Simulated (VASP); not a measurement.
# Si (Fd-3m) in VASP: single point with PBE+D3(BJ)

Aim: the single point of Si with PBE+D3(BJ).

All numbers are computed with VASP 6.6.1; they aren't measurements. Logs are shortened: lines on timing, memory, paths and dates and some standing lists are left out, and cuts for length are marked.

## 1. The cell of the first run

Symmetry: Fd-3m, No. 227, cubic system. Conventional cell: a = 5.421 Å, b = 5.421 Å, c = 5.421 Å, α = 90.00°, β = 90.00°, γ = 90.00°. Within 3.1 Å of Si (site symmetry -43m) lie 4 Si at 2.35 Å.

## 2. Single point, PBE+D3(BJ)

Input file INCAR:

```
SYSTEM = Si
PREC     = Accurate       ! precision mode
ENCUT    = 500            ! plane-wave cutoff, eV
EDIFF    = 1E-6           ! SCF threshold, eV
ISMEAR   = 0              ! smearing method
SIGMA    = 0.02           ! smearing width, eV
LREAL    = .False.        ! projectors in reciprocal space
LASPH    = .True.         ! aspherical terms in the spheres
NELM     = 120            ! most SCF steps
ALGO     = Normal         ! electronic algorithm
ISIF     = 2              ! what is computed and relaxed
LWAVE    = .False.        ! write WAVECAR
LCHARG   = .False.        ! write CHGCAR
GGA      = PE             ! functional
IVDW     = 12             ! dispersion correction
NBANDS   = 11             ! bands
GGA_COMPAT= .False.
```

Input file KPOINTS:

```
regular mesh
0
Gamma
  10 10 10
  0 0 0
```

Input file POSCAR:

```
Si
1.0
    0.0000000000      2.7105837210      2.7105837210
    2.7105837210      0.0000000000      2.7105837210
    2.7105837210      2.7105837210      0.0000000000
Si
2
Direct
    0.5000000000      0.5000000000      0.5000000000
    0.7500000000      0.7500000000      0.7500000000
```

Potentials or basis: VASP PAW PBE potentials, release 64 (Si).

The run is started by

```sh
cat potpaw_PBE.64/Si/POTCAR > POTCAR
mpirun -np 1 vasp_std > vasp.out
```

OUTCAR:

```text
SYSTEM = Si
   PREC = Accurate
   ENCUT = 500
   EDIFF = 1E-6
   ISMEAR = 0
   LREAL = .False.
   LASPH = .True.
   NELM = 120
   ISIF = 2
   GGA = PE
   IVDW = 12
 IVDW          = 12

 ion  position               nearest neighbor table
   1  0.500  0.500  0.500-   2 2.35   2 2.35   2 2.35   2 2.35
   2  0.750  0.750  0.750-   1 2.35   1 2.35   1 2.35   1 2.35

  LATTYP: Found a face centered cubic cell.
 ALAT       =     5.4211674420

  Lattice vectors:

 A1 = (   0.0000000000,   2.7105837210,   2.7105837210)
 A2 = (   2.7105837210,   0.0000000000,   2.7105837210)
 A3 = (   2.7105837210,   2.7105837210,   0.0000000000)

Analysis of symmetry for initial positions (statically):
=====================================================================
 Subroutine PRICEL returns:
 Original cell was already a primitive cell.

 Routine SETGRP: Setting up the symmetry group for a
 face centered cubic supercell.

 Subroutine GETGRP returns: Found 48 space group operations
 (whereof 24 operations were pure point group operations)
 out of a pool of 48 trial point group operations.

The static configuration has the point symmetry T_d .
 The point group associated with its full space group is O_h .

Analysis of symmetry for dynamics (positions and initial velocities):
=====================================================================
 Subroutine PRICEL returns:
 Original cell was already a primitive cell.

 Routine SETGRP: Setting up the symmetry group for a
 face centered cubic supercell.

 Subroutine GETGRP returns: Found 48 space group operations
 (whereof 24 operations were pure point group operations)
 out of a pool of 48 trial point group operations.

The dynamic configuration has the point symmetry T_d .
 The point group associated with its full space group is O_h .

 Subroutine INISYM returns: Found 48 space group operations
 (whereof 24 operations are pure point group operations),
 and found     1 'primitive' translations

----------------------------------------------------------------------------------------

                                     Primitive cell

  volume of cell :      39.8307

  direct lattice vectors                    reciprocal lattice vectors
     0.000000000  2.710583721  2.710583721    -0.184462113  0.184462113  0.184462113
     2.710583721  0.000000000  2.710583721     0.184462113 -0.184462113  0.184462113
     2.710583721  2.710583721  0.000000000     0.184462113  0.184462113 -0.184462113

  length of vectors
[... 91 lines left out ...]
   TEBEG  =    0.0;   TEEND  =   0.0 temperature during run
   PSTRESS=    0.0 pullay stress
   NELECT =       8.0000    total number of electrons
   NUPDOWN=      -1.0000    fix difference up-down
   EMIN   =  10.00;   EMAX   =-10.00  energy-range for DOS
   EFERMI =   0.00;   METHOD = LEGACY
   ISMEAR =     0;   SIGMA  =   0.02  broadening in eV -4-tet -1-fermi 0-gaus
   EFERMI_NEDOS =   21; number of points for ismear=-14 and -15
   IALGO  =     38    algorithm
   IMIX   =      4    mixing-type and parameters
     AMIX     =   0.40;   BMIX     =  1.00
     AMIX_MAG =   1.60;   BMIX_MAG =  1.00
  volume/ion in A,a.u.               =      19.92       134.40
  Fermi-wavevector in a.u.,A,eV,Ry     =   0.958735  1.811747 12.506110  0.919173
  Thomas-Fermi vector in A             =   2.087869
   LORBIT       =      0    0 simple, 1 ext, 2 COOP (PROOUT), +10 PAW based schemes
   GGA     = PE    functional components
   LHFCALC =     F    Hartree Fock is set to
   AEXX    =    0.0000 exact exchange contribution
   IVDW    =    12    specifies the selected vdW correction
   LEPSILON=     F    determine dielectric tensor
   LRPA    =     F    only Hartree local field effects (RPA)
 non-spin polarized calculation
 Gauss-broadening in eV      SIGMA  =   0.02
  energy-cutoff  :      500.00
  volume of cell :       39.83
 maximum number of plane-waves:      1031
   NGX = 13   NGY = 13   NGZ = 13

 number of electron       8.0000001 magnetization

 Free energy of the ion-electron system (eV)
  ---------------------------------------------------
  ext. energy  EPLUGINS =         0.00000000
  ---------------------------------------------------
  free energy    TOTEN  =       -10.84122520 eV

  energy without entropy =      -10.84122520  energy(sigma->0) =      -10.84122520

 E-fermi :   6.0271     XC(G=0):  -9.4299

 val. band max:        5.8792705577   @ k =   0.0000   0.0000   0.0000
 cond. band min:       6.4517485426   @ k =   0.4000   0.4000   0.0000
 fundamental gap:      0.5724779849
 Fermi energy:         6.0270866824

 k-point     1 :       0.0000    0.0000    0.0000
  band No.  band energies     occupation
      1      -6.1145      2.00000
      2       5.8793      2.00000
      3       5.8793      2.00000
      4       5.8793      2.00000
      5       8.4472      0.00000
      6       8.4472      0.00000
      7       8.4472      0.00000
      8       9.3140      0.00000
      9      13.6020      0.00000
     10      13.6020      0.00000
     11      13.8598      0.00000
[... 309 lines left out ...]
 k-point    24 :       0.4000    0.3000    0.0000
  band No.  band energies     occupation
      1      -3.9421      2.00000
      2       0.4549      2.00000
      3       3.0112      2.00000
      4       3.4357      2.00000
      5       6.9238      0.00000
      6       8.1194      0.00000
      7      12.8624      0.00000
      8      12.9705      0.00000
      9      16.3659      0.00000
     10      16.7154      0.00000
     11      18.0777      0.00000

 [... further k-points ...]

------------------------ aborting loop because EDIFF is reached ----------------------------------------

 Edisp (eV)   -0.63161

 E8    (eV) :    -0.2619

  FORCE on cell =-STRESS in cart. coord.  units (eV):
  Direction    XX          YY          ZZ          XY          YZ          ZX
  --------------------------------------------------------------------------------------
  -------------------------------------------------------------------------------------
  Total      -0.01538    -0.01538    -0.01538    -0.00000     0.00000    -0.00000
  in kB      -0.61872    -0.61872    -0.61872    -0.00000     0.00000    -0.00000
  external pressure =       -0.62 kB  Pullay stress =        0.00 kB

 VOLUME and BASIS-vectors are now :
 -----------------------------------------------------------------------------
  energy-cutoff  :      500.00
  volume of cell :       39.83
      direct lattice vectors                 reciprocal lattice vectors
     0.000000000  2.710583721  2.710583721    -0.184462113  0.184462113  0.184462113
     2.710583721  0.000000000  2.710583721     0.184462113 -0.184462113  0.184462113
     2.710583721  2.710583721  0.000000000     0.184462113  0.184462113 -0.184462113

 POSITION                                       TOTAL-FORCE (eV/Angst)
 -----------------------------------------------------------------------------------
      2.71058      2.71058      2.71058         0.000000      0.000000     -0.000000
      4.06588      4.06588      4.06588        -0.000000     -0.000000      0.000000
 -----------------------------------------------------------------------------------
    total drift:                                0.000000      0.000000     -0.000000

  FREE ENERGIE OF THE ION-ELECTRON SYSTEM (eV)
  ---------------------------------------------------
  free  energy   TOTEN  =       -11.4728334330 eV

  energy  without entropy=      -11.4728334330  energy(sigma->0) =      -11.47283343
```

Wall time 13 s (1 thread of Intel Xeon (Emerald Rapids), shared host); peak memory 0.16 GiB.

What came out:

```yaml
Free_energy: -11.4728 eV
Pressure: -0.1 GPa
Band_gap_on_the_k_mesh: 0.57 eV (least direct gap 2.57 eV)
Dispersion_energy_per_atom: -0.316 eV
```

A k mesh can miss the band edges. As with any semilocal functional, this PBE gap is likely too small.
